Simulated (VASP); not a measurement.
Runs of VASP 6.6.1 on HfB2. The structure is that of space group P6/mmm (No. 191), or close to it. The cells are those of the table. 

```csv
task,cell,gap on the mesh (eV),pressure (GPa)
single point,"a = 3.041, b = 3.041, c = 3.342 Å, angles 90.0, 90.0, 120.0°, 3 atoms",none,21.1
single point,"a = 3.102, b = 3.102, c = 3.424 Å, angles 90.0, 90.0, 120.0°, 3 atoms",none,(a)
single point,"a = 3.015, b = 3.015, c = 3.308 Å, angles 90.0, 90.0, 120.0°, 3 atoms",none,31.4
relaxation of cell and atoms,"relaxed from a = 3.140, b = 3.140, c = 3.480 Å, angles 90.0, 90.0, 120.0°, 3 atoms",none,0.1
single point,"a = 3.070, b = 3.070, c = 3.380 Å, angles 90.0, 90.0, 120.0°, 3 atoms",none,10.9
```

Alike in all rows: level LDA; potentials or basis VASP PAW LDA potentials, release 64 (Hf_pv, B); no spin polarisation; k mesh 12 × 12 × 9; cutoff (eV) 500; smearing methfessel-paxton 0.1 eV.

Q: Estimate the missing entries.

A: (a) 0.7.

Caveats: spin-orbit coupling is left out, which moves the levels of the heavy elements; the cell stands under pressure (at least some runs).

A k mesh can miss the band edges, and the runs leave out spin-orbit coupling on Hf.

A gap of «none» marks levels without a gap at the run's occupations.

Wall-clock times with 3 atoms in the input: LDA single point (4 runs), 18 to 30 s each; LDA cell relaxation, 34 s. They ran on one MPI rank of Intel Xeon (Emerald Rapids) or Intel Xeon 8481C. Launch command: `mpirun -np 1 vasp_std > vasp.out`. The times give a sense of scale, and aren't a controlled comparison. The hosts were shared with other jobs.
